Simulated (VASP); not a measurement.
Input of a VASP 6.6.1 run:

File POSCAR:

```
Cd7S
1.0
    0.0000000000      4.4547406685      4.4547406685
    4.4547406685      0.0000000000      4.4547406685
    4.4547406685      4.4547406685      0.0000000000
Cd S
7 1
Direct
    0.0000000000      0.5000000000      0.5000000000
    0.5000000000      0.5000000000      0.0000000000
    0.5000000000      0.0000000000      0.5000000000
    0.5000000000      0.0000000000      0.0000000000
    0.0000000000      0.5000000000      0.0000000000
    0.5000000000      0.5000000000      0.5000000000
    0.0000000000      0.0000000000      0.5000000000
    0.0000000000      0.0000000000      0.0000000000
```

The input INCAR.step1:

```
PREC     = Accurate       # precision mode
ENCUT    = 550            # plane-wave cutoff, eV
ISMEAR   = 0              # smearing method
SIGMA    = 0.1            # smearing width, eV
LREAL    = False          # projectors in reciprocal space
LASPH    = True           # aspherical terms in the spheres
NELM     = 120            # most SCF steps
NBANDS   = 55             # bands
GGA      = PE             # functional
ALGO     = Normal         # electronic algorithm
EDIFF    = 1E-5           # SCF threshold, eV
LWAVE    = True           # write WAVECAR
LCHARG   = False          # write CHGCAR
GGA_COMPAT= False
```

File INCAR.step2:

```
PREC     = Accurate       # precision mode
ENCUT    = 550            # plane-wave cutoff, eV
EDIFF    = 1E-6           # SCF threshold, eV
ISMEAR   = 0              # smearing method
SIGMA    = 0.1            # smearing width, eV
LREAL    = False          # projectors in reciprocal space
LASPH    = True           # aspherical terms in the spheres
NELM     = 120            # most SCF steps
ALGO     = Normal         # electronic algorithm
ISIF     = 2              # what is computed and relaxed
LWAVE    = False          # write WAVECAR
LCHARG   = True           # write CHGCAR
METAGGA  = R2SCAN         # meta-GGA
LMIXTAU  = True         
LELF     = True           # ELF
LVHAR    = True         
NBANDS   = 55             # bands
ISTART   = 1            
GGA_COMPAT= False
```

Contents of KPOINTS:

```
regular mesh
0
Gamma
  6 6 6
```

Potentials or basis: VASP PAW PBE potentials, release 64 (Cd, S).

Run with:

```console
$ cat potpaw_PBE.64/Cd/POTCAR potpaw_PBE.64/S/POTCAR > POTCAR
$ cp INCAR.step1 INCAR
$ mpirun -np 1 vasp_std > vasp.out
$ cp INCAR.step2 INCAR
$ mpirun -np 1 vasp_std > vasp.out
```

Question: Estimate the band gap on the k mesh.

Answer: Zero (bands 45 and 46 overlap by 1.68 eV).

Question: Predict the pressure.

Answer: -1.8 GPa.

Caveat: the PAW data sets were made with another functional, which shifts forces and pressure a little.

Time and hardware: the r2SCAN single point behind this (8 atoms in its input) needed 20 min of wall time on one MPI rank of virtual AMD Turin. The host was shared with other jobs, which can slow a run.
